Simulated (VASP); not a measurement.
# LiTmH4 (P-6m2) in VASP: further runs

LiTmH4 is run at these levels: PBE; tasks: single point.

Everything below comes from runs of VASP 6.6.1. Logs are shortened: lines on timing, memory, paths and dates and some standing lists are left out, and cuts for length are marked.

### Step 1. The cell of the first run

It takes space group P-6m2 (No. 187, hexagonal). Conventional cell: a = 4.336 Å, b = 4.336 Å, c = 2.902 Å, α = 90.00°, β = 90.00°, γ = 120.00°. Within 2.6 Å of Li (site symmetry -6m2) lie 9 H at 1.93 to 2.50 Å and 3 Tm at 2.50 Å. Within 3.3 Å of Tm (site symmetry -6m2) lie 3 Li at 2.50 Å and 15 H at 2.50 to 2.61 Å and 2 Tm at 2.90 Å. H (site symmetry -6m2) has 6 H at 1.90 Å within 2.5 Å. Within 2.5 Å of H (site symmetry mm2) lie 6 H at 1.90 to 2.21 Å and 2 Li at 1.93 Å.

### Step 2. Single point, PBE

INCAR

```
PREC = Accurate
ENCUT = 750
EDIFF = 1E-6
ISMEAR = 0
SIGMA = 0.15
LREAL = False
LASPH = True
NELM = 200
ALGO = Normal
ISIF = 2
LWAVE = False
LCHARG = True
GGA = PE
LELF = True
LVHAR = True
NBANDS = 24
GGA_COMPAT = False
LMAXMIX = 6
```

KPOINTS

```
regular mesh
0
Gamma
  3 3 3
```

POSCAR

```
LiTmH4
1.0
    4.3359177345     -0.0000000027      0.0000000000
   -2.1679588649      3.7550149082      0.0000000000
    0.0000000000      0.0000000000      2.9022795450
Li Tm H
1 1 4
Direct
    0.0000000000      0.0000000000      0.0000000000
    0.6666666667      0.3333333333      0.0000000000
    0.3333333333      0.6666666667      0.0000000000
    0.6601567078      0.8300783539      0.5000000000
    0.1699216461      0.8300783539      0.5000000000
    0.1699216461      0.3398432922      0.5000000000
```

Potentials or basis: VASP PAW PBE potentials, release 64 (Li_sv, Tm, H).

Run with:

```sh
$ cat potpaw_PBE.64/Li_sv/POTCAR potpaw_PBE.64/Tm/POTCAR potpaw_PBE.64/H/POTCAR > POTCAR
$ mpirun -np 1 vasp_std > vasp.out
```

OUTCAR:

```text
PREC = Accurate
   ENCUT = 750
   EDIFF = 1E-6
   ISMEAR = 0
   LREAL = False
   LASPH = True
   NELM = 200
   ISIF = 2
   GGA = PE

 ion  position               nearest neighbor table
   1  0.000  0.000  0.000-   2 2.50   2 2.50   2 2.50
   2  0.667  0.333  0.000-   1 2.50   1 2.50   1 2.50
   3  0.333  0.667  0.000-
   4  0.660  0.830  0.500-
   5  0.170  0.830  0.500-
   6  0.170  0.340  0.500-

  LATTYP: Found a hexagonal cell.
 ALAT       =     4.3359177345
 C/A-ratio  =     0.6693576130

  Lattice vectors:

 A1 = (   4.3359177345,  -0.0000000027,   0.0000000000)
 A2 = (  -2.1679588649,   3.7550149082,   0.0000000000)
 A3 = (   0.0000000000,   0.0000000000,   2.9022795450)

Analysis of symmetry for initial positions (statically):
=====================================================================
 Subroutine PRICEL returns:
 Original cell was already a primitive cell.

 Routine SETGRP: Setting up the symmetry group for a
 hexagonal supercell.

 Subroutine GETGRP returns: Found 12 space group operations
 (whereof 12 operations were pure point group operations)
 out of a pool of 24 trial point group operations.

The static configuration has the point symmetry D_3h.

Analysis of symmetry for dynamics (positions and initial velocities):
=====================================================================
 Subroutine PRICEL returns:
 Original cell was already a primitive cell.

 Routine SETGRP: Setting up the symmetry group for a
 hexagonal supercell.

 Subroutine GETGRP returns: Found 12 space group operations
 (whereof 12 operations were pure point group operations)
 out of a pool of 24 trial point group operations.

The dynamic configuration has the point symmetry D_3h.

 Subroutine INISYM returns: Found 12 space group operations
 (whereof 12 operations are pure point group operations),
 and found     1 'primitive' translations

----------------------------------------------------------------------------------------

                                     Primitive cell

  volume of cell :      47.2533

  direct lattice vectors                    reciprocal lattice vectors
     4.335917734 -0.000000003  0.000000000     0.230631682  0.133155264  0.000000000
    -2.167958865  3.755014908  0.000000000     0.000000000  0.266310527  0.000000000
     0.000000000  0.000000000  2.902279545     0.000000000  0.000000000  0.344556747

  length of vectors
     4.335917734  4.335917735  2.902279545     0.266310527  0.266310527  0.344556747

  position of ions in fractional coordinates (direct lattice)
     0.000000000  0.000000000  0.000000000
     0.666666667  0.333333333  0.000000000
     0.333333333  0.666666667  0.000000000
     0.660156708  0.830078354  0.500000000
     0.169921646  0.830078354  0.500000000
     0.169921646  0.339843292  0.500000000

  ion indices of the primitive-cell ions
   primitive index   ion index
                 1           1
                 2           2
                 3           3
                 4           4
                 5           5
                 6           6

----------------------------------------------------------------------------------------

 KPOINTS: regular mesh

Automatic generation of k-mesh.
 Grid dimensions read from file:
 generate k-points for:    3    3    3

 Generating k-lattice:

  Cartesian coordinates                     Fractional coordinates (reciprocal lattice)
     0.076877227  0.044385088  0.000000000     0.333333333  0.000000000  0.000000000
     0.000000000  0.088770176  0.000000000    -0.000000000  0.333333333  0.000000000
     0.000000000  0.000000000  0.114852249     0.000000000  0.000000000  0.333333333

  Length of vectors
     0.088770176  0.088770176  0.114852249

  Shift w.r.t. Gamma in fractional coordinates (k-lattice)
     0.000000000  0.000000000  0.000000000

 Subroutine IBZKPT returns following result:
 ===========================================

 Found      6 irreducible k-points:

 Following reciprocal coordinates:
            Coordinates               Weight
  0.000000  0.000000  0.000000      1.000000
  0.333333  0.000000  0.000000      6.000000
  0.333333  0.333333  0.000000      2.000000
  0.000000  0.000000  0.333333      2.000000
  0.333333  0.000000  0.333333     12.000000
  0.333333  0.333333  0.333333      4.000000
   k-points           NKPTS =      6   k-points in BZ     NKDIM =      6   number of bands    NBANDS=     24
   number of dos      NEDOS =    301   number of ions     NIONS =      6
   total plane-waves  NPLWV =  44800
   dimension x,y,z NGX =    40 NGY =   40 NGZ =   28
   dimension x,y,z NGXF=    80 NGYF=   80 NGZF=   56
   ions per type =               1   1   4
   NGX,Y,Z   is equivalent  to a cutoff of  15.34, 15.34, 16.04 a.u.
   NGXF,Y,Z  is equivalent  to a cutoff of  30.67, 30.67, 32.08 a.u.
 SYSTEM =  unknown system
   PREC   = accura    normal or accurate (medium, high low for compatibility)
   ISTART =      0    job   : 0-new  1-cont  2-samecut
   ICHARG =      2    charge: 1-file 2-atom 10-const
   ISPIN  =      1    spin polarized calculation?
   LNONCOLLINEAR =      F non collinear calculations
   LSORBIT =      F    spin-orbit coupling
   LASPH  =      T    aspherical Exc in radial PAW
   ENCUT  =  750.0 eV  55.12 Ry    7.42 a.u.   9.68  9.68  6.48*2*pi/ulx,y,z
   NELM   =    200;   NELMIN=  2; NELMDL= -5     # of ELM steps
   EDIFF  = 0.1E-05   stopping-criterion for ELM
   LREAL  =      F    real-space projection
   EDIFFG = 0.1E-04   stopping-criterion for IOM
   NSW    =      0    number of steps for IOM
   IBRION =     -1    ionic relax: 0-MD 1-quasi-New 2-CG
   NFREE  =      0    steps in history (QN), initial steepest desc. (CG)
   ISIF   =      2    stress and relaxation
   ISYM   =      2    0-nonsym 1-usesym 2-fastsym
   POTIM  = 0.5000    time-step for ionic-motion
   TEBEG  =    0.0;   TEEND  =   0.0 temperature during run
   PSTRESS=    0.0 pullay stress
   NELECT =      30.0000    total number of electrons
   NUPDOWN=      -1.0000    fix difference up-down
   EMIN   =  10.00;   EMAX   =-10.00  energy-range for DOS
   EFERMI =   0.00;   METHOD = LEGACY
   ISMEAR =     0;   SIGMA  =   0.15  broadening in eV -4-tet -1-fermi 0-gaus
   EFERMI_NEDOS =   21; number of points for ismear=-14 and -15
   IALGO  =     38    algorithm
   IMIX   =      4    mixing-type and parameters
     AMIX     =   0.40;   BMIX     =  1.00
     AMIX_MAG =   1.60;   BMIX_MAG =  1.00
  volume/ion in A,a.u.               =       7.88        53.15
  Fermi-wavevector in a.u.,A,eV,Ry     =   1.407034  2.658909 26.936063  1.979745
  Thomas-Fermi vector in A             =   2.529334
   LORBIT       =      0    0 simple, 1 ext, 2 COOP (PROOUT), +10 PAW based schemes
   GGA     = PE    functional components
   LHFCALC =     F    Hartree Fock is set to
   AEXX    =    0.0000 exact exchange contribution
   IVDW    =     0    specifies the selected vdW correction
   LEPSILON=     F    determine dielectric tensor
   LRPA    =     F    only Hartree local field effects (RPA)
 non-spin polarized calculation
 Gauss-broadening in eV      SIGMA  =   0.15
  energy-cutoff  :      750.00
  volume of cell :       47.25
 maximum number of plane-waves:      2245
 NGX is ok and might be reduce to    40
   NGX = 19   NGY = 19   NGZ = 13

 number of electron      30.0000000 magnetization

 Free energy of the ion-electron system (eV)
  ---------------------------------------------------
  ext. energy  EPLUGINS =         0.00000000
  ---------------------------------------------------
  free energy    TOTEN  =       -17.50929231 eV

  energy without entropy =      -17.34903184  energy(sigma->0) =      -17.42916207

 E-fermi :   2.0482     XC(G=0): -10.6149

 val. band max:        1.9662608126   @ k =   0.3333   0.0000   0.3333
 cond. band min:       2.0703134218   @ k =   0.3333   0.3333   0.3333
 fundamental gap:      0.1040526092
 Fermi energy:         2.0481798609

 k-point     1 :       0.0000    0.0000    0.0000
  band No.  band energies     occupation
      1     -47.7012      2.00000
      2     -43.8811      2.00000
      3     -21.0636      2.00000
      4     -21.0636      2.00000
      5     -20.2866      2.00000
      6      -6.4564      2.00000
      7      -0.5790      2.00000
      8      -0.5790      2.00000
      9       1.3565      2.00000
     10       1.6541      1.99980
     11       1.6541      1.99980
     12       1.8349      1.95563
     13       1.8349      1.95563
     14       1.8499      1.93848
     15       1.8939      1.85426
     16       2.1005      0.62199
     17       4.6689      0.00000
     18       8.4963      0.00000
     19       8.4963      0.00000
     20       9.7966      0.00000
     21       9.7966      0.00000
     22       9.9659      0.00000
     23       9.9659      0.00000
     24      10.6358      0.00000

 k-point     2 :       0.3333    0.0000    0.0000
  band No.  band energies     occupation
      1     -47.6976      2.00000
      2     -43.8852      2.00000
      3     -21.1222      2.00000
      4     -21.0829      2.00000
      5     -20.2834      2.00000
      6      -5.3925      2.00000
      7      -2.2472      2.00000
      8       0.0087      2.00000
      9       1.6016      1.99997
     10       1.6554      1.99979
     11       1.7626      1.99292
     12       1.8328      1.95773
     13       1.8412      1.94902
     14       1.9070      1.81670
     15       1.9515      1.63818
     16       2.0943      0.66363
     17       4.9903      0.00000
     18       6.4222      0.00000
     19       6.6698      0.00000
     20       8.6488      0.00000
     21       9.6149      0.00000
     22      10.1720      0.00000
     23      12.1436      0.00000
     24      13.3412      0.00000

 k-point     3 :       0.3333    0.3333    0.0000
  band No.  band energies     occupation
      1     -47.6957      2.00000
      2     -43.8873      2.00000
      3     -21.1390      2.00000
      4     -21.1051      2.00000
      5     -20.2819      2.00000
      6      -4.4616      2.00000
      7      -2.4103      2.00000
      8      -1.5103      2.00000
      9       1.6128      1.99996
     10       1.6631      1.99972
     11       1.8013      1.98007
     12       1.8114      1.97442
     13       1.8365      1.95400
     14       1.8398      1.95052
     15       1.9131      1.79716
     16       3.1497      0.00000
     17       4.5860      0.00000
     18       6.4130      0.00000
     19       7.9232      0.00000
     20       8.2109      0.00000
     21       8.6484      0.00000
     22       9.0362      0.00000
     23      13.7265      0.00000
     24      14.2915      0.00000

 k-point     4 :       0.0000    0.0000    0.3333
  band No.  band energies     occupation
      1     -47.5982      2.00000
      2     -43.8714      2.00000
      3     -21.5423      2.00000
      4     -20.9055      2.00000
      5     -20.9055      2.00000
      6      -4.6815      2.00000
      7       0.1493      2.00000
      8       0.8450      2.00000
      9       0.8450      2.00000
     10       1.7052      1.99878
     11       1.7946      1.98320
     12       1.7946      1.98320
     13       1.8590      1.92549
     14       1.8691      1.90867
     15       2.0773      0.78373
     16       2.0773      0.78373
     17       4.4129      0.00000
     18       4.4129      0.00000
     19       6.3774      0.00000
     20       6.3774      0.00000
     21       7.4459      0.00000
     22       9.5723      0.00000
     23      10.7002      0.00000
     24      13.3534      0.00000

 k-point     5 :       0.3333    0.0000    0.3333
  band No.  band energies     occupation
      1     -47.5947      2.00000
      2     -43.8755      2.00000
      3     -21.5291      2.00000
      4     -20.9468      2.00000
      5     -20.9201      2.00000
      6      -3.9699      2.00000
      7      -1.5037      2.00000
      8       0.7075      2.00000
      9       1.1484      2.00000
     10       1.6917      1.99922
     11       1.7760      1.98972
     12       1.7916      1.98443
     13       1.8027      1.97933
     14       1.8370      1.95355
     15       1.9663      1.56009
     16       2.1213      0.49045
     17       5.0817      0.00000
     18       5.4053      0.00000
     19       6.6060      0.00000
     20       7.7372      0.00000
     21       7.7715      0.00000
     22       9.2270      0.00000
     23      10.4616      0.00000
     24      11.3509      0.00000

 k-point     6 :       0.3333    0.3333    0.3333
  band No.  band energies     occupation
      1     -47.5930      2.00000
      2     -43.8775      2.00000
      3     -21.5225      2.00000
      4     -20.9628      2.00000
      5     -20.9323      2.00000
      6      -3.0889      2.00000
      7      -2.5585      2.00000
      8       0.5823      2.00000
      9       0.9583      2.00000
     10       1.6892      1.99929
     11       1.7660      1.99220
     12       1.7758      1.98977
     13       1.8217      1.96728
     14       1.8247      1.96490
     15       1.9231      1.76186
     16       2.0703      0.83470
     17       5.6105      0.00000
     18       5.9188      0.00000
     19       7.3883      0.00000
     20       8.2897      0.00000
     21       8.3779      0.00000
     22       8.4468      0.00000
     23       9.1155      0.00000
     24      12.2646      0.00000

------------------------ aborting loop because EDIFF is reached ----------------------------------------

  FORCE on cell =-STRESS in cart. coord.  units (eV):
  Direction    XX          YY          ZZ          XY          YZ          ZX
  --------------------------------------------------------------------------------------
  -------------------------------------------------------------------------------------
  Total        0.3568047      0.3568047      0.4057722      0.0000000      0.0000000      0.0000000
  in kB       12.0978799     12.0978799     13.7581796      0.0000000      0.0000000      0.0000000
  external PRESSURE =      12.6513131 kB  Pullay stress =       0.0000000 kB

 VOLUME and BASIS-vectors are now :
 -----------------------------------------------------------------------------
  energy-cutoff  :      750.00
  volume of cell :       47.25
      direct lattice vectors                 reciprocal lattice vectors
     4.335917734 -0.000000003  0.000000000     0.230631682  0.133155264  0.000000000
    -2.167958865  3.755014908  0.000000000     0.000000000  0.266310527  0.000000000
     0.000000000  0.000000000  2.902279545     0.000000000  0.000000000  0.344556747

 POSITION                                       TOTAL-FORCE (eV/Angst)
 -----------------------------------------------------------------------------------
      0.00000      0.00000      0.00000        -0.000000     -0.000000     -0.000000
      2.16796      1.25167      0.00000         0.000000     -0.000000     -0.000000
      0.00000      2.50334      0.00000        -0.000000     -0.000000     -0.000000
      1.06281      3.11696      1.45114         0.057850      0.033400      0.000000
     -1.06281      3.11696      1.45114        -0.057850      0.033400      0.000000
      0.00000      1.27612      1.45114        -0.000000     -0.066800      0.000000
 -----------------------------------------------------------------------------------
    total drift:                               -0.000001      0.000000      0.000000

  FREE ENERGIE OF THE ION-ELECTRON SYSTEM (eV)
  ---------------------------------------------------
  free  energy   TOTEN  =       -17.5092923100 eV

  energy  without entropy=      -17.3490318398  energy(sigma->0) =      -17.42916207
```

Wall time 39 s (1 thread of Intel Xeon Platinum 8488C (Sapphire Rapids), shared host); peak memory 0.21 GiB.

What came out:

```yaml
Free_energy: -17.5093 eV
Pressure: 1.3 GPa
Largest_force: 0.067 eV/Å
Band_gap_on_the_k_mesh: zero (band 15 reaches 2.08 eV, above the bottom of band 16 at 2.07 eV)
```

Forces in eV/Å, atoms in the order of the input:
```
Li   0.000  0.000  0.000
Tm   0.000  0.000  0.000
H    0.000  0.000  0.000
H    0.058  0.033  0.000
H   -0.058  0.033  0.000
H    0.000 -0.067  0.000
```

Caveat: the k points lie up to 0.72 Å⁻¹ apart; spin-orbit coupling is left out, which moves the levels of the heavy elements; without U or exact exchange the f levels are misplaced, which can close gaps and shift moments and volumes. Spin polarisation is off, so any magnetic state and its effect on volume and gap are missing.

### Step 3. Single point, PBE

This run uses another cell than the first one, of 10.82 Å³/atom, 1.374 times its volume.

INCAR

```
PREC = Accurate ; ENCUT = 750
EDIFF = 1E-6 ; ISMEAR = 0
SIGMA = 0.15 ; LREAL = F
LASPH = T ; NELM = 200
ALGO = Normal ; ISIF = 2
LWAVE = F ; LCHARG = F
GGA = PE ; NBANDS = 24
GGA_COMPAT = F ; LMAXMIX = 6
```

KPOINTS

```
Automatic mesh
0
Gamma
  3 3 3
```

POSCAR

```
LiTmH4
1.0
    4.8587445739      0.0000000000      0.0000000000
   -2.4293722870      4.2077962315      0.0000000000
    0.0000000000      0.0000000000      3.1757723714
Li Tm H
1 1 4
Direct
    0.0000000000      0.0000000000      0.0000000000
    0.3333333333      0.6666666667      0.0000000000
    0.6666666667      0.3333333333      0.0000000000
    0.4992717915     -0.0014564170      0.5000000000
    1.0014564170      0.5007282085      0.5000000000
    0.4992717915      0.5007282085      0.5000000000
```

Potentials or basis: VASP PAW PBE potentials, release 64 (Li_sv, Tm, H).

Run with:

```sh
$ cat potpaw_PBE.64/Li_sv/POTCAR potpaw_PBE.64/Tm/POTCAR potpaw_PBE.64/H/POTCAR > POTCAR
$ mpirun -np 1 vasp_std > vasp.out
```

Wall time 2.3 min (1 thread of Intel Xeon Platinum 8488C (Sapphire Rapids), shared host); peak memory 0.26 GiB.

Results (log left out):

* Free energy: -17.0786 eV
* Pressure: 1.0 GPa
* Largest force: 0.149 eV/Å
* Band gap on the k mesh: zero (band 15 reaches 0.53 eV, above the bottom of band 16 at 0.43 eV)

Forces in eV/Å, atoms in the order of the input:
```
Li   0.000  0.000  0.000
Tm   0.000  0.000  0.000
H    0.000  0.000  0.000
H    0.000  0.149  0.000
H   -0.129 -0.074  0.000
H    0.129 -0.074  0.000
```

Stress tensor (GPa, compression positive):
```
-1.37  0.00  0.00
 0.00 -1.37  0.00
 0.00  0.00  5.69
```

Levels at points of the mesh, in eV from the Fermi level:
| k point | band 13 | band 14 | band 15 | band 16 | band 17 | band 18 |
| --- | --- | --- | --- | --- | --- | --- |
| (0.00, 0.00, 0.00) | -0.17 | -0.13 | -0.07 | -0.07 | 1.89 | 1.89 |

Caveat: the k points lie up to 0.66 Å⁻¹ apart; spin-orbit coupling is left out, which moves the levels of the heavy elements; without U or exact exchange the f levels are misplaced, which can close gaps and shift moments and volumes. Spin polarisation is off, so any magnetic state and its effect on volume and gap are missing.
